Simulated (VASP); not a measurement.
# Al3Cu (P1) in VASP: a series of runs

Al3Cu is run at these levels: PBEsol; tasks: single point.

All numbers are computed with VASP 6.6.1; they aren't measurements. Logs are shortened: lines on timing, memory, paths and dates and some standing lists are left out, and cuts for length are marked.

## (1) The cell of the first run

The typed cell holds 4 atoms: a = 2.756 Å, b = 2.828 Å, c = 7.588 Å, α = 89.81°, β = 89.50°, γ = 89.72°.

## (2) Single point, PBEsol

The input, INCAR:

```
SYSTEM = Al3Cu
PREC = Accurate ; ENCUT = 520
EDIFF = 1E-6 ; ISMEAR = 0
SIGMA = 0.1 ; LREAL = .False.
LASPH = .True. ; NELM = 60
ALGO = Normal ; ISIF = 2
LWAVE = .False. ; LCHARG = .False.
GGA = PS ; NBANDS = 18
```

The input, KPOINTS:

```
Automatic mesh
0
Gamma
  1 1 1
  0 0 0
```

The input, POSCAR:

```
Al3Cu
1.0
    2.7556511709      0.0068593713      0.0121407218
    0.0068593713      2.8282971855      0.0047033599
    0.0328311123      0.0127188925      7.5882174053
Al Cu
3 1
Direct
   -0.0228853893     -0.0222252180      0.4968470408
    0.4830251217      0.4898903899      0.2382610015
    0.4760903076      0.5384974517      0.7670720734
    0.0095014776      0.0128975920      0.0065834851
```

Potentials or basis: VASP PAW PBE potentials, release 64 (Al, Cu).

Run with:

```bash
cat potpaw_PBE.64/Al/POTCAR potpaw_PBE.64/Cu/POTCAR > POTCAR
mpirun -np 1 vasp_gam > vasp.out
```

OUTCAR:

```text
SYSTEM = Al3Cu
   PREC = Accurate
   ENCUT = 520
   EDIFF = 1E-6
   ISMEAR = 0
   LREAL = .False.
   LASPH = .True.
   NELM = 60
   ISIF = 2
   GGA = PS

 ion  position               nearest neighbor table
   1  0.977  0.978  0.497-   3 2.76   2 2.77   3 2.77   2 2.77   2 2.79   2 2.80   3 2.93   3 2.95

   2  0.483  0.490  0.238-   4 2.59   4 2.64   4 2.64   4 2.71   1 2.77   1 2.77   1 2.79   1 2.80

   3  0.476  0.538  0.767-   4 2.59   4 2.67   4 2.71   1 2.76   1 2.77   4 2.77   1 2.93   1 2.95

   4  0.010  0.013  0.007-   2 2.59   3 2.59   2 2.64   2 2.64   3 2.67   2 2.71   3 2.71   3 2.77

  LATTYP: Found a triclinic cell.
 ALAT       =     2.7556864524
 B/A-ratio  =     2.7536874092
 C/A-ratio  =     1.0263538552
 COS(alpha) =     0.0033495449
 COS(beta)  =     0.0049217093
 COS(gamma) =     0.0087363115

  Lattice vectors:

 A1 = (  -2.7556511709,  -0.0068593713,  -0.0121407218)
 A2 = (  -0.0328311123,  -0.0127188925,  -7.5882174053)
 A3 = (  -0.0068593713,  -2.8282971855,  -0.0047033599)

Analysis of symmetry for initial positions (statically):
=====================================================================
 Subroutine PRICEL returns:
 Original cell was already a primitive cell.

 Routine SETGRP: Setting up the symmetry group for a
 triclinic supercell.

 Subroutine GETGRP returns: Found  1 space group operations
 (whereof  1 operations were pure point group operations)
 out of a pool of  2 trial point group operations.

The static configuration has the point symmetry C_1 .

Analysis of symmetry for dynamics (positions and initial velocities):
=====================================================================
 Subroutine PRICEL returns:
 Original cell was already a primitive cell.

 Routine SETGRP: Setting up the symmetry group for a
 triclinic supercell.

 Subroutine GETGRP returns: Found  1 space group operations
 (whereof  1 operations were pure point group operations)
 out of a pool of  2 trial point group operations.

The dynamic configuration has the point symmetry C_1 .

 Subroutine INISYM returns: Found  1 space group operations
 (whereof  1 operations are pure point group operations),
 and found     1 'primitive' translations

----------------------------------------------------------------------------------------

                                     Primitive cell

  volume of cell :      59.1394

  direct lattice vectors                    reciprocal lattice vectors
     2.755651171  0.006859371  0.012140722     0.362899729 -0.000877520 -0.001568648
     0.006859371  2.828297185  0.004703360    -0.000877520  0.353572741 -0.000588840
     0.032831112  0.012718893  7.588217405    -0.000580075 -0.000217749  0.131786131

  length of vectors
     2.755686452  2.828309414  7.588299088     0.362904180  0.353574320  0.131787588

  position of ions in fractional coordinates (direct lattice)
     0.977114611  0.977774782  0.496847041
     0.483025122  0.489890390  0.238261001
     0.476090308  0.538497452  0.767072073
     0.009501478  0.012897592  0.006583485

  ion indices of the primitive-cell ions
   primitive index   ion index
                 1           1
                 2           2
                 3           3
                 4           4

----------------------------------------------------------------------------------------

 KPOINTS: Automatic mesh

Automatic generation of k-mesh.
 Grid dimensions read from file:
 generate k-points for:    1    1    1

 Generating k-lattice:

  Cartesian coordinates                     Fractional coordinates (reciprocal lattice)
     0.362899729 -0.000877520 -0.001568648     1.000000000 -0.000000000  0.000000000
    -0.000877520  0.353572741 -0.000588840    -0.000000000  1.000000000  0.000000000
    -0.000580075 -0.000217749  0.131786131     0.000000000  0.000000000  1.000000000

  Length of vectors
     0.362904180  0.353574320  0.131787588

  Shift w.r.t. Gamma in fractional coordinates (k-lattice)
     0.000000000  0.000000000  0.000000000

 Subroutine IBZKPT returns following result:
 ===========================================

 Found      1 irreducible k-points:

 Following reciprocal coordinates:
            Coordinates               Weight
  0.000000  0.000000  0.000000      1.000000
   k-points           NKPTS =      1   k-points in BZ     NKDIM =      1   number of bands    NBANDS=     18
   number of dos      NEDOS =    301   number of ions     NIONS =      4
   total plane-waves  NPLWV =  26880
   dimension x,y,z NGX =    20 NGY =   24 NGZ =   56
   dimension x,y,z NGXF=    40 NGYF=   48 NGZF=  112
   ions per type =               3   1
   NGX,Y,Z   is equivalent  to a cutoff of  12.07, 14.11, 12.27 a.u.
   NGXF,Y,Z  is equivalent  to a cutoff of  24.13, 28.21, 24.54 a.u.
 SYSTEM =  Al3Cu
   PREC   = accura    normal or accurate (medium, high low for compatibility)
   ISTART =      0    job   : 0-new  1-cont  2-samecut
   ICHARG =      2    charge: 1-file 2-atom 10-const
   ISPIN  =      1    spin polarized calculation?
   LNONCOLLINEAR =      F non collinear calculations
   LSORBIT =      F    spin-orbit coupling
   LASPH  =      T    aspherical Exc in radial PAW
   ENCUT  =  520.0 eV  38.22 Ry    6.18 a.u.   5.12  5.26 14.11*2*pi/ulx,y,z
   NELM   =     60;   NELMIN=  2; NELMDL= -5     # of ELM steps
   EDIFF  = 0.1E-05   stopping-criterion for ELM
   LREAL  =      F    real-space projection
   EDIFFG = 0.1E-04   stopping-criterion for IOM
   NSW    =      0    number of steps for IOM
   IBRION =     -1    ionic relax: 0-MD 1-quasi-New 2-CG
   NFREE  =      0    steps in history (QN), initial steepest desc. (CG)
   ISIF   =      2    stress and relaxation
   ISYM   =      2    0-nonsym 1-usesym 2-fastsym
   POTIM  = 0.5000    time-step for ionic-motion
   TEBEG  =    0.0;   TEEND  =   0.0 temperature during run
   PSTRESS=    0.0 pullay stress
   NELECT =      20.0000    total number of electrons
   NUPDOWN=      -1.0000    fix difference up-down
   EMIN   =  10.00;   EMAX   =-10.00  energy-range for DOS
   EFERMI =   0.00;   METHOD = LEGACY
   ISMEAR =     0;   SIGMA  =   0.10  broadening in eV -4-tet -1-fermi 0-gaus
   EFERMI_NEDOS =   21; number of points for ismear=-14 and -15
   IALGO  =     38    algorithm
   IMIX   =      4    mixing-type and parameters
     AMIX     =   0.40;   BMIX     =  1.00
     AMIX_MAG =   1.60;   BMIX_MAG =  1.00
  volume/ion in A,a.u.               =      14.78        99.77
  Fermi-wavevector in a.u.,A,eV,Ry     =   1.140580  2.155384 17.700136  1.300923
  Thomas-Fermi vector in A             =   2.277282
   LORBIT       =      0    0 simple, 1 ext, 2 COOP (PROOUT), +10 PAW based schemes
   GGA     = PS    functional components
   LHFCALC =     F    Hartree Fock is set to
   AEXX    =    0.0000 exact exchange contribution
   IVDW    =     0    specifies the selected vdW correction
   LEPSILON=     F    determine dielectric tensor
   LRPA    =     F    only Hartree local field effects (RPA)
 non-spin polarized calculation
 Gauss-broadening in eV      SIGMA  =   0.10
  energy-cutoff  :      520.00
  volume of cell :       59.14
 maximum number of plane-waves:       804
   NGX = 11   NGY = 11   NGZ = 29

 number of electron      20.0000010 magnetization

 Free energy of the ion-electron system (eV)
  ---------------------------------------------------
  ext. energy  EPLUGINS =         0.00000000
  ---------------------------------------------------
  free energy    TOTEN  =       -27.58740434 eV

  energy without entropy =      -27.58740434  energy(sigma->0) =      -27.58740434

 E-fermi :  10.3691     XC(G=0): -10.8919

 val. band max:        9.8658500305   @ k =   0.0000   0.0000   0.0000
 cond. band min:      12.7843721443   @ k =   0.0000   0.0000   0.0000
 fundamental gap:      2.9185221138
 Fermi energy:        10.3691367921

 k-point     1 :       0.0000    0.0000    0.0000
  band No.  band energies     occupation
      1      -4.1407      2.00000
      2      -1.0778      2.00000
      3       1.0127      2.00000
      4       6.6577      2.00000
      5       6.9379      2.00000
      6       7.8421      2.00000
[... 10 lines left out ...]
     17      17.0710      0.00000
     18      18.0417      0.00000

------------------------ aborting loop because EDIFF is reached ----------------------------------------

  FORCE on cell =-STRESS in cart. coord.  units (eV):
  Direction    XX          YY          ZZ          XY          YZ          ZX
  --------------------------------------------------------------------------------------
  -------------------------------------------------------------------------------------
  Total      -37.5719999    -37.9055009     58.5551502     -0.0223338     -0.2312493     -0.4982567
  in kB    -1017.8831925  -1026.9182479   1586.3489663     -0.6050560     -6.2648981    -13.4985397
  external PRESSURE =    -152.8174913 kB  Pullay stress =       0.0000000 kB

 VOLUME and BASIS-vectors are now :
 -----------------------------------------------------------------------------
  energy-cutoff  :      520.00
  volume of cell :       59.14
      direct lattice vectors                 reciprocal lattice vectors
     2.755651171  0.006859371  0.012140722     0.362899729 -0.000877520 -0.001568648
     0.006859371  2.828297185  0.004703360    -0.000877520  0.353572741 -0.000588840
     0.032831112  0.012718893  7.588217405    -0.000580075 -0.000217749  0.131786131

 POSITION                                       TOTAL-FORCE (eV/Angst)
 -----------------------------------------------------------------------------------
      2.71561      2.77846      3.78665        -0.014866      0.187226      0.804933
      1.34223      1.39190      1.81614         0.050604      0.013606     -7.105681
      1.34082      1.53605      5.82902         0.009256     -0.239133      6.360649
      0.02649      0.03663      0.05013        -0.044994      0.038300     -0.059901
 -----------------------------------------------------------------------------------
    total drift:                               -0.000037     -0.000298     -0.001115

  FREE ENERGIE OF THE ION-ELECTRON SYSTEM (eV)
  ---------------------------------------------------
  free  energy   TOTEN  =       -27.5874043366 eV

  energy  without entropy=      -27.5874043366  energy(sigma->0) =      -27.58740434
```

It took 2.9 s on 1 thread of Intel Xeon 6975P-C (Granite Rapids), shared host; peak memory 0.15 GiB.

Results:

```yaml
Free_energy: -27.5874 eV
Pressure: -15.3 GPa
Largest_force: 7.106 eV/Å
Band_gap_on_the_k_mesh: 2.92 eV
```

Forces in eV/Å, atoms in the order of the input:
```
Al  -0.015  0.187  0.805
Al   0.051  0.014 -7.106
Al   0.009 -0.239  6.361
Cu  -0.045  0.038 -0.060
```

Stress tensor (GPa, compression positive):
```
-101.79   -0.06   -1.35
  -0.06 -102.69   -0.63
  -1.35   -0.63  158.63
```

Caveat: the k points lie up to 2.28 Å⁻¹ apart; the PAW data sets were made with another functional, which shifts forces and pressure a little. A k mesh can miss the band edges.

## (3) Single point, PBEsol

The input, INCAR:

```
SYSTEM = Al3Cu
PREC     = Accurate       ! precision mode
ENCUT    = 520            ! plane-wave cutoff, eV
EDIFF    = 1E-6           ! SCF threshold, eV
ISMEAR   = 0              ! smearing method
SIGMA    = 0.1            ! smearing width, eV
LREAL    = .FALSE.        ! projectors in reciprocal space
LASPH    = .TRUE.         ! aspherical terms in the spheres
NELM     = 80             ! most SCF steps
ALGO     = Fast           ! electronic algorithm
ISIF     = 2              ! what is computed and relaxed
LWAVE    = .FALSE.        ! write WAVECAR
LCHARG   = .FALSE.        ! write CHGCAR
GGA      = PS             ! functional
NBANDS   = 18             ! bands
```

The input, KPOINTS:

```
Automatic mesh
0
G
  2 2 1
  0 0 0
```

POSCAR is that of step 2.

Potentials or basis: VASP PAW PBE potentials, release 64 (Al, Cu).

Run with:

```bash
cat potpaw_PBE.64/Al/POTCAR potpaw_PBE.64/Cu/POTCAR > POTCAR
mpirun -np 1 vasp_std > vasp.out
```

Run time: 4.9 s. Hardware: 1 thread of Intel Xeon 6975P-C (Granite Rapids), shared host; peak memory 0.15 GiB.

Results (log left out):

```
Free energy            : -17.1416 eV
Pressure               : 2.2 GPa
Largest force          : 0.297 eV/Å
Band gap on the k mesh : zero (band 10 reaches 8.97 eV, above the bottom of band 11 at 6.53 eV)
```

Forces on the atoms (eV/Å):
```
Al  -0.148 -0.074  0.130
Al   0.142 -0.061  0.019
Al   0.182 -0.056 -0.008
Cu  -0.177  0.191 -0.142
```

Stress tensor (GPa, compression positive):
```
 16.92  -0.59  -1.06
 -0.59   7.87   0.88
 -1.06   0.88 -18.29
```

Levels at points of the mesh, in eV from the Fermi level:
```csv
k point,band 7,band 8,band 9,band 10,band 11,band 12,band 13,band 14
"(0.00, 0.00, 0.00)",-3.25,-2.82,-1.63,0.81,6.13,6.27,7.14,7.88
"(0.50, 0.00, 0.00)",-3.37,-3.33,-3.22,-2.15,-1.38,2.93,3.96,4.53
"(0.00, 0.50, 0.00)",-3.47,-3.23,-3.16,-2.35,-1.63,2.75,3.73,4.25
"(0.50, 0.50, 0.00)",-2.38,-0.50,-0.35,0.35,0.47,0.51,0.56,0.85
```

Caveat: the k points lie up to 1.14 Å⁻¹ apart; the PAW data sets were made with another functional, which shifts forces and pressure a little.

## (4) Single point, PBEsol

The input, INCAR:

```
SYSTEM = Al3Cu
  PREC = Accurate
  ENCUT = 520
  EDIFF = 1E-7
  ISMEAR = 0
  SIGMA = 0.1
  LREAL = .FALSE.
  LASPH = .TRUE.
  NELM = 100
  ALGO = Normal
  ISIF = 2
  LWAVE = .FALSE.
  LCHARG = .TRUE.
  GGA = PS
  LELF = .TRUE.
  LVHAR = .TRUE.
  NBANDS = 18
```

The input, KPOINTS:

```
Automatic mesh
0
G
  4 4 2
  0 0 0
```

POSCAR is that of step 3.

Run with:

```bash
cat potpaw_PBE.64/Al/POTCAR potpaw_PBE.64/Cu/POTCAR > POTCAR
mpirun -np 1 vasp_std > vasp.out
```

Run time: 12 s. Hardware: 1 thread of Intel Xeon 6975P-C (Granite Rapids), shared host; peak memory 0.17 GiB.

The run converged. Its results:

```yaml
Free_energy: -16.5120 eV
Pressure: -0.6 GPa
Largest_force: 0.271 eV/Å
Band_gap_on_the_k_mesh: zero (band 10 reaches 12.55 eV, above the bottom of band 11 at 6.39 eV)
```

Forces on the atoms (eV/Å):
```
Al  -0.020  0.174  0.074
Al   0.092  0.055  0.090
Al   0.106 -0.248 -0.025
Cu  -0.177  0.019 -0.139
```

Stress tensor (GPa, compression positive):
```
 2.49 -0.17 -0.35
-0.17  2.33  0.22
-0.35  0.22 -6.48
```

Levels at points of the mesh, in eV from the Fermi level:
| k point | band 7 | band 8 | band 9 | band 10 | band 11 | band 12 | band 13 | band 14 |
| --- | --- | --- | --- | --- | --- | --- | --- | --- |
| (0.00, 0.00, 0.00) | -3.76 | -3.41 | -2.00 | 0.43 | 5.77 | 5.92 | 6.77 | 7.54 |
| (0.50, 0.00, 0.00) | -3.90 | -3.82 | -3.72 | -2.59 | -1.87 | 2.59 | 3.56 | 4.16 |
| (0.00, 0.50, 0.00) | -3.92 | -3.80 | -3.67 | -2.79 | -2.13 | 2.40 | 3.32 | 3.89 |
| (0.50, 0.50, 0.00) | -2.73 | -0.92 | -0.72 | -0.01 | 0.10 | 0.14 | 0.19 | 0.50 |
| (0.00, 0.00, 0.50) | -3.76 | -3.74 | -3.41 | 4.03 | 5.39 | 5.92 | 6.23 | 6.66 |
| (0.50, 0.00, 0.50) | -3.90 | -3.73 | -2.81 | -1.08 | -0.90 | -0.02 | 0.62 | 8.51 |
| (0.00, 0.50, 0.50) | -3.80 | -3.67 | -2.93 | -1.36 | -1.10 | -0.26 | 0.35 | 8.34 |
| (0.50, 0.50, 0.50) | -2.02 | -1.96 | -1.82 | -0.93 | -0.84 | 0.37 | 1.29 | 2.99 |

Caveat: the k points lie up to 0.57 Å⁻¹ apart; the PAW data sets were made with another functional, which shifts forces and pressure a little.

## (5) Single point, PBEsol

The input, INCAR:

```
SYSTEM = Al3Cu
PREC     = Accurate       ! precision mode
ENCUT    = 520            ! plane-wave cutoff, eV
EDIFF    = 1E-6           ! SCF threshold, eV
ISMEAR   = 0              ! smearing method
SIGMA    = 0.1            ! smearing width, eV
LREAL    = .FALSE.        ! projectors in reciprocal space
LASPH    = .TRUE.         ! aspherical terms in the spheres
NELM     = 60             ! most SCF steps
ALGO     = Fast           ! electronic algorithm
ISIF     = 2              ! what is computed and relaxed
LWAVE    = .FALSE.        ! write WAVECAR
LCHARG   = .TRUE.         ! write CHGCAR
GGA      = PS             ! functional
LELF     = .TRUE.         ! ELF
LVHAR    = .TRUE.       
NBANDS   = 18             ! bands
```

The input, KPOINTS:

```
Automatic mesh
0
G
  6 6 2
  0 0 0
```

POSCAR is that of step 4.

Run with:

```bash
cat potpaw_PBE.64/Al/POTCAR potpaw_PBE.64/Cu/POTCAR > POTCAR
mpirun -np 1 vasp_std > vasp.out
```

Run time: 22 s. Hardware: 1 thread of Intel Xeon 6975P-C (Granite Rapids), shared host; peak memory 0.18 GiB.

Results (log left out):

```yaml
Free_energy: -16.9081 eV
Pressure: -1.3 GPa
Largest_force: 0.791 eV/Å
Band_gap_on_the_k_mesh: zero (band 10 reaches 12.53 eV, above the bottom of band 11 at 6.52 eV)
```

Forces in eV/Å, atoms in the order of the input:
```
Al  -0.018  0.165  0.263
Al   0.082  0.064 -0.784
Al   0.131 -0.260  0.661
Cu  -0.196  0.030 -0.139
```

Stress tensor (GPa, compression positive):
```
 0.41 -0.48 -0.35
-0.48 -3.02  0.09
-0.35  0.09 -1.40
```

Levels at points of the mesh, in eV from the Fermi level:
| k point | band 7 | band 8 | band 9 | band 10 | band 11 | band 12 | band 13 | band 14 |
| --- | --- | --- | --- | --- | --- | --- | --- | --- |
| (0.00, 0.00, 0.00) | -3.34 | -2.99 | -1.76 | 0.65 | 5.90 | 6.00 | 6.90 | 7.84 |
| (0.50, 0.00, 0.00) | -3.50 | -3.48 | -3.31 | -2.33 | -1.52 | 2.80 | 3.84 | 4.40 |
| (0.00, 0.50, 0.00) | -3.59 | -3.38 | -3.25 | -2.53 | -1.77 | 2.62 | 3.60 | 4.11 |
| (0.50, 0.50, 0.00) | -2.59 | -0.87 | -0.60 | 0.21 | 0.33 | 0.38 | 0.42 | 0.74 |
| (0.00, 0.00, 0.50) | -3.39 | -3.34 | -2.99 | 4.24 | 5.63 | 5.99 | 6.26 | 7.01 |
| (0.50, 0.00, 0.50) | -3.47 | -3.32 | -2.46 | -0.86 | -0.68 | 0.23 | 0.91 | 8.73 |
| (0.00, 0.50, 0.50) | -3.38 | -3.25 | -2.56 | -1.14 | -0.87 | -0.01 | 0.64 | 8.57 |
| (0.50, 0.50, 0.50) | -1.96 | -1.64 | -1.46 | -0.89 | -0.75 | 0.66 | 1.60 | 3.23 |

Caveat: the k points lie up to 0.41 Å⁻¹ apart; the PAW data sets were made with another functional, which shifts forces and pressure a little.

## (6) Overview

```csv
k mesh,gap on the mesh (eV),pressure (GPa),largest force (eV/Å)
1 × 1 × 1,2.92,-15.3,7.11
2 × 2 × 1,none,2.2,0.30
4 × 4 × 2,none,-0.6,0.27
6 × 6 × 2,none,-1.3,0.79
```

Alike in all rows: task single point; level PBEsol; potentials or basis VASP PAW PBE potentials, release 64 (Al, Cu); no spin polarisation; cell as given; cutoff (eV) 520; smearing gaussian 0.1 eV.

Caveats: all runs use coarse meshes; the PAW data sets were made with another functional, which shifts forces and pressure a little.

Total energies depend on the potentials used, so only differences within one code and one set of settings carry meaning.
